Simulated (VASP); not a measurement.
# ZrSi7O16 (a cell with a defect) in VASP: relaxation of the atoms with PBEsol

Aim: the relaxation of the atoms of ZrSi7O16 (a cell with a defect) with PBEsol.

Everything below comes from runs of VASP 6.6.1. Logs are shortened: lines on timing, memory, paths and dates and some standing lists are left out, and cuts for length are marked.

### 1 The cell of the first run

The cell holds a defect, 24 atoms: a = 7.045 Å, b = 7.045 Å, c = 7.335 Å, α = 90.00°, β = 90.00°, γ = 90.00°.

### 2 Relaxation of the atoms, PBEsol

INCAR reads:

```
PREC = Accurate ; ENCUT = 520
EDIFF = 1E-6 ; ISMEAR = 0
SIGMA = 0.02 ; LREAL = Auto
LASPH = T ; NELM = 60
ALGO = Normal ; ISIF = 2
LWAVE = F ; LCHARG = F
GGA = PS ; IBRION = 2
NSW = 60 ; EDIFFG = -0.03
KPAR = 2
```

KPOINTS reads:

```
Automatic mesh
0
Gamma
  2 2 2
  0.5 0.5 0.5
```

POSCAR reads:

```
ZrSi7O16
1.0
    4.9817497440      4.9817497440      0.0000000000
    4.9817497440     -4.9817497440      0.0000000000
    0.0000000000      0.0000000000     -7.3354252818
Zr Si O
1 7 16
Direct
    0.5000000000      0.0000000000      0.5000000000
    0.5000000000      0.5000000000      0.0000000000
    0.0000000000      0.5000000000      0.5000000000
    0.0000000000      0.0000000000      0.0000000000
    0.2500000000      0.2500000000      0.2500000000
    0.2500000000      0.7500000000      0.7500000000
    0.7500000000      0.7500000000      0.2500000000
    0.7500000000      0.2500000000      0.7500000000
    0.1732143199      0.4232143199      0.3750000000
    0.1732143199      0.9232143199      0.8750000000
    0.6732143199      0.9232143199      0.3750000000
    0.6732143199      0.4232143199      0.8750000000
    0.4232143199      0.3267856801      0.1250000000
    0.4232143199      0.8267856801      0.6250000000
    0.9232143199      0.8267856801      0.1250000000
    0.9232143199      0.3267856801      0.6250000000
    0.0767856801      0.1732143199      0.1250000000
    0.0767856801      0.6732143199      0.6250000000
    0.5767856801      0.6732143199      0.1250000000
    0.5767856801      0.1732143199      0.6250000000
    0.3267856801      0.0767856801      0.3750000000
    0.3267856801      0.5767856801      0.8750000000
    0.8267856801      0.5767856801      0.3750000000
    0.8267856801      0.0767856801      0.8750000000
```

Potentials or basis: VASP PAW PBE potentials, release 64 (Zr_sv, Si, O).

Command:

```
cat potpaw_PBE.64/Zr_sv/POTCAR potpaw_PBE.64/Si/POTCAR potpaw_PBE.64/O/POTCAR > POTCAR
mpirun -np 2 vasp_std > vasp.out
```

OUTCAR:

```text
PREC = Accurate
   ENCUT = 520
   EDIFF = 1E-6
   ISMEAR = 0
   LREAL = Auto
   LASPH = T
   NELM = 60
   ISIF = 2
   GGA = PS
   IBRION = 2
   NSW = 60
   EDIFFG = -0.03

 ion  position               nearest neighbor table
   1  0.500  0.000  0.500-  11 1.62  14 1.62  20 1.62  21 1.62   5 3.09   6 3.09   7 3.09   8 3.09

   2  0.500  0.500  0.000-  12 1.62  13 1.62  19 1.62  22 1.62   5 3.09   6 3.09   7 3.09   8 3.09

   3  0.000  0.500  0.500-   9 1.62  16 1.62  18 1.62  23 1.62   5 3.09   6 3.09   7 3.09   8 3.09
[... 13 lines left out ...]
  11  0.673  0.923  0.375-   1 1.62   7 1.62
  12  0.673  0.423  0.875-   2 1.62   8 1.62
  13  0.423  0.327  0.125-   2 1.62   5 1.62
  14  0.423  0.827  0.625-   1 1.62   6 1.62
[... 8 lines left out ...]
  23  0.827  0.577  0.375-   3 1.62   7 1.62
  24  0.827  0.077  0.875-   4 1.62   8 1.62

  LATTYP: Found a simple tetragonal cell.
 ALAT       =     7.0452580523
 C/A-ratio  =     1.0411861748

  Lattice vectors:

 A1 = (   4.9817497440,   4.9817497440,   0.0000000000)
 A2 = (   4.9817497440,  -4.9817497440,   0.0000000000)
 A3 = (   0.0000000000,   0.0000000000,  -7.3354252818)

Analysis of symmetry for initial positions (statically):
=====================================================================
 Subroutine PRICEL returns:
 Original cell was already a primitive cell.

 Routine SETGRP: Setting up the symmetry group for a
 simple tetragonal supercell.

 Subroutine GETGRP returns: Found  4 space group operations
 (whereof  2 operations were pure point group operations)
 out of a pool of 16 trial point group operations.

The static configuration has the point symmetry C_2 .
 The point group associated with its full space group is S_4 .

Analysis of symmetry for dynamics (positions and initial velocities):
=====================================================================
 Subroutine PRICEL returns:
 Original cell was already a primitive cell.

 Routine SETGRP: Setting up the symmetry group for a
 simple tetragonal supercell.

 Subroutine GETGRP returns: Found  4 space group operations
 (whereof  2 operations were pure point group operations)
 out of a pool of 16 trial point group operations.

The dynamic configuration has the point symmetry C_2 .
 The point group associated with its full space group is S_4 .

 Subroutine INISYM returns: Found  4 space group operations
 (whereof  2 operations are pure point group operations),
 and found     1 'primitive' translations

----------------------------------------------------------------------------------------

                                     Primitive cell

  volume of cell :     364.0987

  direct lattice vectors                    reciprocal lattice vectors
     4.981749744  4.981749744  0.000000000     0.100366342  0.100366342  0.000000000
     4.981749744 -4.981749744  0.000000000     0.100366342 -0.100366342  0.000000000
     0.000000000  0.000000000 -7.335425282     0.000000000  0.000000000 -0.136324748

  length of vectors
     7.045258052  7.045258052  7.335425282     0.141939442  0.141939442  0.136324748

  position of ions in fractional coordinates (direct lattice)
     0.500000000  0.000000000  0.500000000
     0.500000000  0.500000000  0.000000000
     0.000000000  0.500000000  0.500000000
     0.000000000  0.000000000  0.000000000
     0.250000000  0.250000000  0.250000000
     0.250000000  0.750000000  0.750000000
[... 16 lines left out ...]
     0.826785680  0.576785680  0.375000000
     0.826785680  0.076785680  0.875000000

  ion indices of the primitive-cell ions
   primitive index   ion index
                 1           1
                 2           2
                 3           3
                 4           4
                 5           5
                 6           6
[... 16 lines left out ...]
                23          23
                24          24

----------------------------------------------------------------------------------------

 KPOINTS: Automatic mesh

Automatic generation of k-mesh.
 Grid dimensions read from file:
 generate k-points for:    2    2    2

 Generating k-lattice:

  Cartesian coordinates                     Fractional coordinates (reciprocal lattice)
     0.050183171  0.050183171  0.000000000     0.500000000  0.000000000  0.000000000
     0.050183171 -0.050183171  0.000000000     0.000000000  0.500000000  0.000000000
     0.000000000  0.000000000 -0.068162374     0.000000000  0.000000000  0.500000000

  Length of vectors
     0.070969721  0.070969721  0.068162374

  Shift w.r.t. Gamma in fractional coordinates (k-lattice)
     0.500000000  0.500000000  0.500000000

 Subroutine IBZKPT returns following result:
 ===========================================

 Found      1 irreducible k-points:

 Following reciprocal coordinates:
            Coordinates               Weight
  0.250000  0.250000  0.250000      8.000000
   k-points           NKPTS =      1   k-points in BZ     NKDIM =      1   number of bands    NBANDS=     81
   number of dos      NEDOS =    301   number of ions     NIONS =     24
   total plane-waves  NPLWV = 163296
   dimension x,y,z NGX =    54 NGY =   54 NGZ =   56
   dimension x,y,z NGXF=   108 NGYF=  108 NGZF=  112
   ions per type =               1   7  16
   NGX,Y,Z   is equivalent  to a cutoff of  12.74, 12.74, 12.69 a.u.
   NGXF,Y,Z  is equivalent  to a cutoff of  25.48, 25.48, 25.38 a.u.
 SYSTEM =  unknown system
   PREC   = accura    normal or accurate (medium, high low for compatibility)
   ISTART =      0    job   : 0-new  1-cont  2-samecut
   ICHARG =      2    charge: 1-file 2-atom 10-const
   ISPIN  =      1    spin polarized calculation?
   LNONCOLLINEAR =      F non collinear calculations
   LSORBIT =      F    spin-orbit coupling
   LASPH  =      T    aspherical Exc in radial PAW
   ENCUT  =  520.0 eV  38.22 Ry    6.18 a.u.  13.10 13.10 13.64*2*pi/ulx,y,z
   NELM   =     60;   NELMIN=  2; NELMDL= -5     # of ELM steps
   EDIFF  = 0.1E-05   stopping-criterion for ELM
   LREAL  =      T    real-space projection
   EDIFFG = -.3E-01   stopping-criterion for IOM
   NSW    =     60    number of steps for IOM
   IBRION =      2    ionic relax: 0-MD 1-quasi-New 2-CG
   NFREE  =      1    steps in history (QN), initial steepest desc. (CG)
   ISIF   =      2    stress and relaxation
   ISYM   =      2    0-nonsym 1-usesym 2-fastsym
   POTIM  = 0.5000    time-step for ionic-motion
   TEBEG  =    0.0;   TEEND  =   0.0 temperature during run
   PSTRESS=    0.0 pullay stress
   NELECT =     136.0000    total number of electrons
   NUPDOWN=      -1.0000    fix difference up-down
   EMIN   =  10.00;   EMAX   =-10.00  energy-range for DOS
   EFERMI =   0.00;   METHOD = LEGACY
   ISMEAR =     0;   SIGMA  =   0.02  broadening in eV -4-tet -1-fermi 0-gaus
   EFERMI_NEDOS =   21; number of points for ismear=-14 and -15
   IALGO  =     38    algorithm
   IMIX   =      4    mixing-type and parameters
     AMIX     =   0.40;   BMIX     =  1.00
     AMIX_MAG =   1.60;   BMIX_MAG =  1.00
  volume/ion in A,a.u.               =      15.17       102.38
  Fermi-wavevector in a.u.,A,eV,Ry     =   1.179003  2.227992 18.912740  1.390047
  Thomas-Fermi vector in A             =   2.315321
   LORBIT       =      0    0 simple, 1 ext, 2 COOP (PROOUT), +10 PAW based schemes
   GGA     = PS    functional components
   LHFCALC =     F    Hartree Fock is set to
   AEXX    =    0.0000 exact exchange contribution
   IVDW    =     0    specifies the selected vdW correction
   LEPSILON=     F    determine dielectric tensor
   LRPA    =     F    only Hartree local field effects (RPA)
 conjugate gradient relaxation of ions
 non-spin polarized calculation
 Gauss-broadening in eV      SIGMA  =   0.02
  energy-cutoff  :      520.00
  volume of cell :      364.10
 maximum number of plane-waves:      9804
 NGX is ok and might be reduce to    54
   NGX = 27   NGY = 27   NGZ = 27

--------------------------------------- Ionic step        1  -------------------------------------------

 number of electron     135.9999999 magnetization

 Free energy of the ion-electron system (eV)
  ---------------------------------------------------
  ext. energy  EPLUGINS =         0.00000000
  ---------------------------------------------------
  free energy    TOTEN  =      -191.11652824 eV

  energy without entropy =     -191.11652824  energy(sigma->0) =     -191.11652824

------------------------ aborting loop because EDIFF is reached ----------------------------------------

  FORCE on cell =-STRESS in cart. coord.  units (eV):
  Direction    XX          YY          ZZ          XY          YZ          ZX
  --------------------------------------------------------------------------------------
  -------------------------------------------------------------------------------------
  Total       47.0599852     47.0599852     45.6519551     -0.0000009      0.0000000      0.0000000
  in kB      207.0824339    207.0824339    200.8865481     -0.0000040      0.0000000      0.0000000
  external PRESSURE =     205.0171386 kB  Pullay stress =       0.0000000 kB
[... 155 lines left out ...]
  FREE ENERGIE OF THE ION-ELECTRON SYSTEM (eV)
  ---------------------------------------------------
  free  energy   TOTEN  =      -197.6092742663 eV

  energy  without entropy=     -197.6092742663  energy(sigma->0) =     -197.60927427

 E-fermi :   0.0139     XC(G=0):  -8.4076

 val. band max:       -0.1111441677   @ k =   0.2500   0.2500   0.2500
 cond. band min:       6.2691588333   @ k =   0.2500   0.2500   0.2500
 fundamental gap:      6.3803030009
 Fermi energy:         0.0138616842

 k-point     1 :       0.2500    0.2500    0.2500
  band No.  band energies     occupation
      1     -46.0351      2.00000
      2     -24.7011      2.00000
      3     -24.7011      2.00000
      4     -24.6423      2.00000
      5     -19.2901      2.00000
      6     -18.9633      2.00000
[... 72 lines left out ...]
     79       8.9203      0.00000
     80       9.0731      0.00000
 [bands above 80 left out]

[... ionic steps 4 to 41 ...]

--------------------------------------- Ionic step       42  -------------------------------------------

 number of electron     135.9999991 magnetization

------------------------ aborting loop because EDIFF is reached ----------------------------------------
[... 111 lines left out ...]
--------------------------------------- Ionic step       44  -------------------------------------------

 number of electron     135.9999992 magnetization

 Free energy of the ion-electron system (eV)
  ---------------------------------------------------
  ext. energy  EPLUGINS =         0.00000000
  ---------------------------------------------------
  free energy    TOTEN  =      -201.09584805 eV

  energy without entropy =     -201.09584805  energy(sigma->0) =     -201.09584805

 E-fermi :  -0.1880     XC(G=0):  -8.4818

 val. band max:       -0.2988008063   @ k =   0.2500   0.2500   0.2500
 cond. band min:       5.8668754352   @ k =   0.2500   0.2500   0.2500
 fundamental gap:      6.1656762415
 Fermi energy:        -0.1880051252

 k-point     1 :       0.2500    0.2500    0.2500
  band No.  band energies     occupation
      1     -46.5747      2.00000
      2     -25.0957      2.00000
      3     -25.0957      2.00000
      4     -25.0440      2.00000
      5     -19.0880      2.00000
      6     -18.7586      2.00000
[... 72 lines left out ...]
     79       9.0205      0.00000
     80       9.1710      0.00000
 [bands above 80 left out]

------------------------ aborting loop because EDIFF is reached ----------------------------------------

  FORCE on cell =-STRESS in cart. coord.  units (eV):
  Direction    XX          YY          ZZ          XY          YZ          ZX
  --------------------------------------------------------------------------------------
  -------------------------------------------------------------------------------------
  Total        3.2062690      3.2062690      5.6858366     -0.0000002      0.0000000      0.0000000
  in kB       14.1088439     14.1088439     25.0199160     -0.0000009      0.0000000      0.0000000
  external PRESSURE =      17.7458680 kB  Pullay stress =       0.0000000 kB
[... 39 lines left out ...]
  FREE ENERGIE OF THE ION-ELECTRON SYSTEM (eV)
  ---------------------------------------------------
  free  energy   TOTEN  =      -201.0958480496 eV

  energy  without entropy=     -201.0958480496  energy(sigma->0) =     -201.09584805

 reached required accuracy - stopping structural energy minimisation
```

It took 28 min on 2 MPI ranks of Intel Xeon Platinum 8259CL at 2.50GHz (Skylake/Cascade Lake), shared host; peak memory 0.43 GiB.

What came out:

| Item | Value |
| --- | --- |
| Free energy | -201.0958 eV |
| Pressure after relaxing | 1.8 GPa |
| Largest force after relaxing | 0.023 eV/Å |

Forces in eV/Å, atoms in the order of the input:
```
Zr   0.000  0.000  0.000
Si   0.000  0.000 -0.023
Si   0.000  0.000  0.000
Si   0.000  0.000  0.023
Si  -0.009 -0.002 -0.015
Si  -0.002  0.009  0.015
Si   0.009  0.002 -0.015
Si   0.002 -0.009  0.015
O   -0.007  0.021  0.005
O   -0.003 -0.004 -0.009
O   -0.017  0.008  0.012
O   -0.006  0.007 -0.014
O    0.004 -0.003  0.009
O   -0.008 -0.017 -0.012
O   -0.007 -0.006  0.014
O   -0.021 -0.007 -0.005
O    0.007  0.006  0.014
O    0.021  0.007 -0.005
O   -0.004  0.003  0.009
O    0.008  0.017 -0.012
O    0.017 -0.008  0.012
O    0.006 -0.007 -0.014
O    0.007 -0.021  0.005
O    0.003  0.004 -0.009
```

Stress tensor (GPa, compression positive):
```
1.41 0.00 0.00
0.00 1.41 0.00
0.00 0.00 2.50
```

Final structure:
```
Zr Si O
1.0
     4.98175    4.98175    0.00000
     4.98175   -4.98175    0.00000
     0.00000    0.00000   -7.33543
Zr Si O
1 7 16
Direct
  0.50000 0.00000 0.50000
  0.50000 0.50000 0.02651
  0.00000 0.50000 0.50000
  0.00000 0.00000 0.97349
  0.22990 0.24206 0.23606
  0.25794 0.72990 0.76394
  0.77010 0.75794 0.23606
  0.74206 0.27010 0.76394
  0.16127 0.41055 0.37010
  0.18143 0.92762 0.85463
  0.72211 0.94775 0.35142
  0.68569 0.43285 0.91107
  0.42762 0.31857 0.14537
  0.44775 0.77789 0.64858
  0.93285 0.81431 0.08893
  0.91055 0.33873 0.62990
  0.06715 0.18569 0.08893
  0.08945 0.66127 0.62990
  0.57238 0.68143 0.14537
  0.55225 0.22211 0.64858
  0.27789 0.05225 0.35142
  0.31431 0.56715 0.91107
  0.83873 0.58945 0.37010
  0.81857 0.07238 0.85463
```

Levels at points of the mesh, in eV from the Fermi level:
```
           k point  band 66  band 67  band 68  band 69  band 70  band 71
(0.25, 0.25, 0.25)    -0.23    -0.17    -0.11     6.05     6.20     6.47
```

Caveat: the PAW data sets were made with another functional, which shifts forces and pressure a little.
